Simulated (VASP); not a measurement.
Al3C, 8 atoms in the cell. The structure is hexagonal, space group P6_3/mmc (No. 194). The conventional cell has a = 4.468 Å, b = 4.468 Å, c = 6.680 Å, α = 90.00°, β = 90.00°, γ = 120.00°. Al (site symmetry -6m2) has 3 C at 2.58 Å and 14 Al at 2.91 to 3.34 Å within 3.4 Å. Within 2.7 Å of Al (site symmetry 3m) lie 1 C at 1.99 Å and 4 Al at 2.66 to 2.69 Å. Within 2.6 Å of C (site symmetry -6m2) lie 5 Al at 1.99 to 2.58 Å. 

* Program: VASP 6.6.1
* Task: single point
* Functional: PBE
* Potentials or basis: VASP PAW PBE potentials, release 64 (Al, C)
* Cutoff: 600 eV
* k mesh: 12 × 12 × 6
* Occupations: gaussian, width 0.1 eV
* Spin: no spin polarisation
* Dipole correction: no
* Further INCAR settings: ALGO = Normal; EDIFF = 1e-06; NBANDS = 23

Potentials or basis: VASP PAW PBE potentials, release 64 (Al, C).

Command:

```bash
$ cat potpaw_PBE.64/Al/POTCAR potpaw_PBE.64/C/POTCAR > POTCAR
$ mpirun -np 1 vasp_std > vasp.out
```

Hardware: 1 thread of Intel(R) Xeon(R) 6975P-C (Granite Rapids) (shared host).

Task: Estimate the wall time of this run.

Result: Wall time 89 s on 1 thread of Intel(R) Xeon(R) 6975P-C (Granite Rapids), with other jobs on the host, peak memory 0.37 GiB. Counts: scf iterations 16, k points 76.
